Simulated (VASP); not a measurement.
# BaS (Fm-3m) in VASP: a series of runs

BaS is run at these levels: PBEsol; tasks: single point.

All numbers are computed with VASP 6.6.1; they aren't measurements. Logs are shortened: lines on timing, memory, paths and dates and some standing lists are left out, and cuts for length are marked.

### 1 The cell of the first run

The structure is cubic, space group Fm-3m (No. 225). Conventional cell: a = 6.424 Å, b = 6.424 Å, c = 6.424 Å, α = 90.00°, β = 90.00°, γ = 90.00°. Ba (site symmetry m-3m) has 6 S at 3.21 Å within 4.2 Å. Within 4.2 Å of S (site symmetry m-3m) lie 6 Ba at 3.21 Å.

### 2 Single point, PBEsol

The input, INCAR:

```
PREC = Accurate ; ENCUT = 520
EDIFF = 1E-6 ; ISMEAR = 1
SIGMA = 0.5 ; LREAL = F
LASPH = T ; NELM = 100
ALGO = Normal ; ISIF = 2
LWAVE = F ; LCHARG = F
GGA = PS ; NBANDS = 15
```

The input, KPOINTS:

```
Automatic mesh
0
Gamma
  6 6 6
```

The input, POSCAR:

```
BaS
1.0
    0.0000000000      3.2119099263      3.2119099263
    3.2119099263      0.0000000000      3.2119099263
    3.2119099263      3.2119099263      0.0000000000
Ba S
1 1
Direct
    0.0000000000      0.0000000000      0.0000000000
    0.5000000000      0.5000000000      0.5000000000
```

Potentials or basis: VASP PAW PBE potentials, release 64 (Ba_sv, S).

Command:

```bash
> cat potpaw_PBE.64/Ba_sv/POTCAR potpaw_PBE.64/S/POTCAR > POTCAR
> mpirun -np 1 vasp_std > vasp.out
```

OUTCAR:

```text
PREC = Accurate
   ENCUT = 520
   EDIFF = 1E-6
   ISMEAR = 1
   LREAL = F
   LASPH = T
   NELM = 100
   ISIF = 2
   GGA = PS

 ion  position               nearest neighbor table
   1  0.000  0.000  0.000-   2 3.21   2 3.21   2 3.21   2 3.21   2 3.21   2 3.21
   2  0.500  0.500  0.500-   1 3.21   1 3.21   1 3.21   1 3.21   1 3.21   1 3.21

  LATTYP: Found a face centered cubic cell.
 ALAT       =     6.4238198526

  Lattice vectors:

 A1 = (   0.0000000000,   3.2119099263,   3.2119099263)
 A2 = (   3.2119099263,   0.0000000000,   3.2119099263)
 A3 = (   3.2119099263,   3.2119099263,   0.0000000000)

Analysis of symmetry for initial positions (statically):
=====================================================================
 Subroutine PRICEL returns:
 Original cell was already a primitive cell.

 Routine SETGRP: Setting up the symmetry group for a
 face centered cubic supercell.

 Subroutine GETGRP returns: Found 48 space group operations
 (whereof 48 operations were pure point group operations)
 out of a pool of 48 trial point group operations.

The static configuration has the point symmetry O_h .

Analysis of symmetry for dynamics (positions and initial velocities):
=====================================================================
 Subroutine PRICEL returns:
 Original cell was already a primitive cell.

 Routine SETGRP: Setting up the symmetry group for a
 face centered cubic supercell.

 Subroutine GETGRP returns: Found 48 space group operations
 (whereof 48 operations were pure point group operations)
 out of a pool of 48 trial point group operations.

The dynamic configuration has the point symmetry O_h .

 Subroutine INISYM returns: Found 48 space group operations
 (whereof 48 operations are pure point group operations),
 and found     1 'primitive' translations

----------------------------------------------------------------------------------------

                                     Primitive cell

  volume of cell :      66.2705

  direct lattice vectors                    reciprocal lattice vectors
     0.000000000  3.211909926  3.211909926    -0.155670617  0.155670617  0.155670617
     3.211909926  0.000000000  3.211909926     0.155670617 -0.155670617  0.155670617
     3.211909926  3.211909926  0.000000000     0.155670617  0.155670617 -0.155670617

  length of vectors
     4.542326579  4.542326579  4.542326579     0.269629418  0.269629418  0.269629418
[... 80 lines left out ...]
   POTIM  = 0.5000    time-step for ionic-motion
   TEBEG  =    0.0;   TEEND  =   0.0 temperature during run
   PSTRESS=    0.0 pullay stress
   NELECT =      16.0000    total number of electrons
   NUPDOWN=      -1.0000    fix difference up-down
   EMIN   =  10.00;   EMAX   =-10.00  energy-range for DOS
   EFERMI =   0.00;   METHOD = LEGACY
   ISMEAR =     1;   SIGMA  =   0.50  broadening in eV -4-tet -1-fermi 0-gaus
   EFERMI_NEDOS =   21; number of points for ismear=-14 and -15
   IALGO  =     38    algorithm
   IMIX   =      4    mixing-type and parameters
     AMIX     =   0.40;   BMIX     =  1.00
     AMIX_MAG =   1.60;   BMIX_MAG =  1.00
  volume/ion in A,a.u.               =      33.14       223.61
  Fermi-wavevector in a.u.,A,eV,Ry     =   1.019393  1.926373 14.138647  1.039161
  Thomas-Fermi vector in A             =   2.152904
   LORBIT       =      0    0 simple, 1 ext, 2 COOP (PROOUT), +10 PAW based schemes
   GGA     = PS    functional components
   LHFCALC =     F    Hartree Fock is set to
   AEXX    =    0.0000 exact exchange contribution
   IVDW    =     0    specifies the selected vdW correction
   LEPSILON=     F    determine dielectric tensor
   LRPA    =     F    only Hartree local field effects (RPA)
 non-spin polarized calculation
 Methfessel and Paxton  Order N= 1 SIGMA  =   0.50
  energy-cutoff  :      520.00
  volume of cell :       66.27
 maximum number of plane-waves:      1807
 NGX is ok and might be reduce to    36

 number of electron      16.0000002 magnetization

 Free energy of the ion-electron system (eV)
  ---------------------------------------------------
  ext. energy  EPLUGINS =         0.00000000
  ---------------------------------------------------
  free energy    TOTEN  =       -10.68504867 eV

  energy without entropy =      -10.75374122  energy(sigma->0) =      -10.70794619

 E-fermi :   1.2810     XC(G=0):  -8.7538

 val. band max:        1.2437867729   @ k =   0.0000   0.0000   0.0000
 cond. band min:       3.2666635468   @ k =   0.5000   0.5000   0.0000
 fundamental gap:      2.0228767739
 Fermi energy:         1.2809798743

 k-point     1 :       0.0000    0.0000    0.0000
  band No.  band energies     occupation
      1     -24.8275      2.00000
      2      -9.8721      2.00000
      3      -9.8721      2.00000
      4      -9.8721      2.00000
      5      -9.0845      2.00000
      6       1.2438      1.12552
      7       1.2438      1.12552
      8       1.2438      1.12552
      9       4.5793     -0.00000
     10       5.0388     -0.00000
     11       5.0388     -0.00000
     12       5.0388     -0.00000
     13       5.9731     -0.00000
     14       5.9731     -0.00000
[... 257 lines left out ...]
      2     -10.3187      2.00000
      3     -10.2734      2.00000
      4     -10.1310      2.00000
      5      -8.5837      2.00000
      6       0.3448      2.02362
      7       0.6844      2.07059
      8       0.8387      2.01724
      9       4.3561     -0.00000
     10       6.6624     -0.00000
     11       7.3003     -0.00000
     12       8.0876     -0.00000
     13       8.6709     -0.00000
     14       9.3636     -0.00000
     15      10.8490     -0.00000

------------------------ aborting loop because EDIFF is reached ----------------------------------------

  FORCE on cell =-STRESS in cart. coord.  units (eV):
  Direction    XX          YY          ZZ          XY          YZ          ZX
  --------------------------------------------------------------------------------------
  -------------------------------------------------------------------------------------
  Total       -0.5571158     -0.5571158     -0.5571158      0.0000000     -0.0000000     -0.0000000
  in kB      -13.4690209    -13.4690209    -13.4690209      0.0000000     -0.0000000     -0.0000000
  external PRESSURE =     -13.4690209 kB  Pullay stress =       0.0000000 kB

 VOLUME and BASIS-vectors are now :
 -----------------------------------------------------------------------------
  energy-cutoff  :      520.00
  volume of cell :       66.27
      direct lattice vectors                 reciprocal lattice vectors
     0.000000000  3.211909926  3.211909926    -0.155670617  0.155670617  0.155670617
     3.211909926  0.000000000  3.211909926     0.155670617 -0.155670617  0.155670617
     3.211909926  3.211909926  0.000000000     0.155670617  0.155670617 -0.155670617

 POSITION                                       TOTAL-FORCE (eV/Angst)
 -----------------------------------------------------------------------------------
      0.00000      0.00000      0.00000         0.000000      0.000000     -0.000000
      3.21191      3.21191      3.21191        -0.000000     -0.000000      0.000000
 -----------------------------------------------------------------------------------
    total drift:                                0.000000      0.000000      0.000000

  FREE ENERGIE OF THE ION-ELECTRON SYSTEM (eV)
  ---------------------------------------------------
  free  energy   TOTEN  =       -10.6850486694 eV

  energy  without entropy=      -10.7537412190  energy(sigma->0) =      -10.70794619
```

stdout:

```text
POSCAR found type information on POSCAR BaS
 POSCAR found :  2 types and       2 ions
 scaLAPACK will be used
 -----------------------------------------------------------------------------
|                                                                             |
|                                                                             |
|     You enforced a specific xc type in the INCAR file but a different       |
|     I HOPE YOU KNOW WHAT YOU ARE DOING!                                     |
|                                                                             |
 -----------------------------------------------------------------------------

 LDA part: xc-table for (Slater+PW92), standard interpolation
 POSCAR, INCAR and KPOINTS ok, starting setup
 FFT: planning ... GRIDC
 FFT: planning ... GRID_SOFT
 FFT: planning ... GRID
 WAVECAR not read
 entering main loop
```

Wall time 21 s (1 thread of Oxide Virtual Turin-like, shared host); peak memory 0.17 GiB.

Results:

* Free energy: -10.6850 eV
* Pressure: -1.3 GPa
* Band gap on the k mesh: 2.02 eV (least direct gap 2.17 eV)

Levels at points of the mesh, in eV from the valence-band top:
| k point | band 6 | band 7 | band 8 | band 9 | band 10 | band 11 |
| --- | --- | --- | --- | --- | --- | --- |
| (0.00, 0.00, 0.00) | 0.00 | 0.00 | 0.00 | 3.34 | 3.79 | 3.79 |
| (0.50, 0.00, 0.00) | -1.95 | -1.07 | -1.07 | 5.42 | 5.48 | 6.21 |
| (0.50, 0.50, 0.00) | -0.56 | -0.15 | -0.15 | 2.02 | 5.83 | 5.87 |

Caveat: the PAW data sets were made with another functional, which shifts forces and pressure a little; spin-orbit coupling is left out, which moves the levels of the heavy elements.

### 3 Single point, PBEsol

The input, INCAR:

```
SYSTEM = BaS
  PREC = Accurate
  ENCUT = 520
  EDIFF = 1E-7
  ISMEAR = -1
  SIGMA = 0.001
  LREAL = .False.
  LASPH = .True.
  NELM = 80
  ALGO = Normal
  ISIF = 2
  LWAVE = .False.
  LCHARG = .False.
  GGA = PS
  NBANDS = 15
```

The input, KPOINTS:

```
Automatic mesh
0
Gamma
  6 6 6
  0 0 0
```

POSCAR is that of step 2.

Potentials or basis: VASP PAW PBE potentials, release 64 (Ba_sv, S).

Command:

```bash
> cat potpaw_PBE.64/Ba_sv/POTCAR potpaw_PBE.64/S/POTCAR > POTCAR
> mpirun -np 1 vasp_std > vasp.out
```

It took 26 s on 1 thread of Oxide Virtual Turin-like, shared host; peak memory 0.17 GiB.

It converged, with:

| Item | Value |
| --- | --- |
| Free energy | -10.7118 eV |
| Pressure | -1.2 GPa |
| Band gap on the k mesh | 2.01 eV (least direct gap 2.16 eV) |

Levels at points of the mesh, in eV from the valence-band top:
| k point | band 4 | band 5 | band 6 | band 7 | band 8 | band 9 | band 10 | band 11 | band 12 | band 13 |
| --- | --- | --- | --- | --- | --- | --- | --- | --- | --- | --- |
| (0.00, 0.00, 0.00) | -11.13 | -10.33 | 0.00 | 0.00 | 0.00 | 3.33 | 3.78 | 3.78 | 3.78 | 4.72 |
| (0.50, 0.00, 0.00) | -11.17 | -9.13 | -1.96 | -1.07 | -1.07 | 5.41 | 5.47 | 6.20 | 6.20 | 8.80 |
| (0.50, 0.50, 0.00) | -11.32 | -10.23 | -0.56 | -0.15 | -0.15 | 2.01 | 5.82 | 5.86 | 7.39 | 7.39 |

Caveat: the PAW data sets were made with another functional, which shifts forces and pressure a little; spin-orbit coupling is left out, which moves the levels of the heavy elements. A k mesh can miss the band edges.
